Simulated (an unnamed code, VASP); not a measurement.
Al3Ge2Ru in VASP and in the unnamed code

INCAR

```
SYSTEM = Al3Ge2Ru
PREC     = Accurate       ! precision mode
ENCUT    = 600            ! plane-wave cutoff, eV
EDIFF    = 1E-6           ! SCF threshold, eV
ISMEAR   = 0              ! smearing method
SIGMA    = 0.1            ! smearing width, eV
LREAL    = .FALSE.        ! projectors in reciprocal space
LASPH    = .TRUE.         ! aspherical terms in the spheres
NELM     = 80             ! most SCF steps
ALGO     = Fast           ! electronic algorithm
ISIF     = 3              ! what is computed and relaxed
LWAVE    = .FALSE.        ! write WAVECAR
LCHARG   = .FALSE.        ! write CHGCAR
GGA      = PE             ! functional
IBRION   = 2              ! ionic algorithm
NSW      = 90             ! ionic steps
EDIFFG   = -0.04          ! ionic threshold
```

File KPOINTS:

```
Automatic mesh
0
G
  6 6 2
  0 0 0
```

The input POSCAR:

```
Al3Ge2Ru
1.0
    3.3502120300      0.0000000000      0.0000000000
    0.0000000000      3.3502120300      0.0000000000
    0.0000000000      0.0000000000     10.6084923000
Al Ge Ru
3 2 1
Direct
    0.5000000000      0.5000000000      0.1787200000
    0.5000000000      0.5000000000      0.5000000000
    0.5000000000      0.5000000000      0.8212800000
    0.0000000000      0.0000000000      0.3334420000
    0.0000000000      0.0000000000      0.6665580000
    0.0000000000      0.0000000000      0.0000000000
```

Input for the unnamed code:

```yaml
crystal:
  lattice:
    - [3.35021203, 0.0, 0.0]
    - [0.0, 3.35021203, 0.0]
    - [0.0, 0.0, 10.6084923]
  atoms:
    - { symbol: Al, position: [0.5, 0.5, 0.17872] }
    - { symbol: Al, position: [0.5, 0.5, 0.5] }
    - { symbol: Al, position: [0.5, 0.5, 0.82128] }
    - { symbol: Ge, position: [0.0, 0.0, 0.333442] }
    - { symbol: Ge, position: [0.0, 0.0, 0.666558] }
    - { symbol: Ru, position: [0.0, 0.0, 0.0] }
basis:
  ecutwfc: 420
kpoints:
  mp_grid: { grid: [6, 6, 2] }
hamiltonian:
  xc: pbe
scf:
  occupations: { method: gaussian, width: 0.1 }
  lower_state_search: "off"
output:
  forces: true
  stress: true
  eigenvalues: true
relax:
  adjacent_minimum: "off"
  f_tol: 0.04
  max_steps: 70
  cell: { stress_tol: 0.4 }
```

Change from the starting cell: species swapped into the Pr3MgAl2 type (P4/mmm, No. 123).

Alike in both runs: task relaxation of cell and atoms; functional PBE; k mesh 6 × 6 × 2; occupations gaussian, width 0.1 eV; no spin polarisation.

|  | VASP | unnamed code |
| --- | --- | --- |
| version | VASP 6.6.1 | unnamed code |
| potentials or method | VASP PAW PBE potentials, release 64 (Al, Ge_d, Ru_pv), cutoff 600 eV | scalar-relativistic, plane waves, PAW |
| valence electrons in the cell | 51 | 53 |

```csv
,VASP,unnamed code,unnamed code less VASP
"gap on the k mesh at the Fermi level, each at its own relaxed structure (eV)",none,none,-
relaxed volume (Å³/atom),15.84,15.81,-0.027
relaxed cell length with the largest relative difference (Å),3.229,3.227,-0.0024
```

A gap of «none» marks a metal or a gap that the smearing closes. VASP's potentials hold 51 valence electrons a cell and the unnamed code's 53, so a difference there can come from the potentials and not from the codes.

Noted on VASP's run: the volume moved by over 15 %.

How long it took:

|  | VASP | unnamed code |
| --- | --- | --- |
| wall time | not given | 32 s |
| run on | 1 core | 1 thread |
| processor | Intel Xeon 6975P-C | Arm Neoverse V2 |
| launch command | `mpirun -np 1 vasp_std > vasp.out` | `dft run input.yaml --threads 1 --pin off --max-ram 2560MiB --backend cpu --events-out ev --progress --plain --runs-dir out` |

Each time is that of a single run on a host shared with other jobs, which can slow it. The unnamed code's time covers its whole relaxation, of 8 steps. The unnamed code was a development build.
